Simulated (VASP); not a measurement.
Li3HSe: single point with PBE+D3(BJ)

Crystal: Li3HSe.

```
Li H Se
1.0
     3.82976    0.00000    0.00000
     0.00000    3.82976    0.00000
     0.00000    0.00000    3.82976
Li H Se
3 1 1
Direct
  0.00000 0.50000 0.50000
  0.50000 0.00000 0.50000
  0.50000 0.50000 0.00000
  0.50000 0.50000 0.50000
  0.00000 0.00000 0.00000
```

```
Program                : VASP 6.6.1
Task                   : single point
Functional             : PBE
Dispersion             : D3(BJ)
Potentials or basis    : VASP PAW PBE potentials, release 64 (Li_sv, H, Se)
Cutoff                 : 750 eV
k mesh                 : 6 × 6 × 6
Occupations            : gaussian, width 0.02 eV
Spin                   : no spin polarisation
Dipole correction      : no
Further INCAR settings : ALGO = Normal; EDIFF = 1e-06; NBANDS = 16
```

The pressure is -0.1 GPa, the band gap on the k mesh is 3.80 eV (least direct gap 4.40 eV) and the dispersion energy per atom is -0.280 eV.

Levels at points of the mesh, in eV from the valence-band top:
```csv
k point,band 4,band 5,band 6,band 7,band 8,band 9,band 10,band 11,band 12,band 13
"(0.00, 0.00, 0.00)",-12.17,-2.86,-1.41,-1.41,-1.41,5.80,5.80,7.22,7.22,7.22
"(0.50, 0.00, 0.00)",-11.83,-4.98,-0.65,-0.60,-0.60,3.80,4.43,4.43,5.16,11.01
"(0.50, 0.50, 0.00)",-11.48,-3.76,-3.33,-3.33,0.00,4.45,6.75,6.75,7.08,7.87
"(0.50, 0.50, 0.50)",-11.05,-3.75,-3.13,-3.13,-3.13,4.32,4.32,4.32,11.17,11.17
```

It took 34 s on 1 thread of Intel Xeon 8481C, on a shared host, peak memory 0.23 GiB.

A k mesh can miss the band edges.
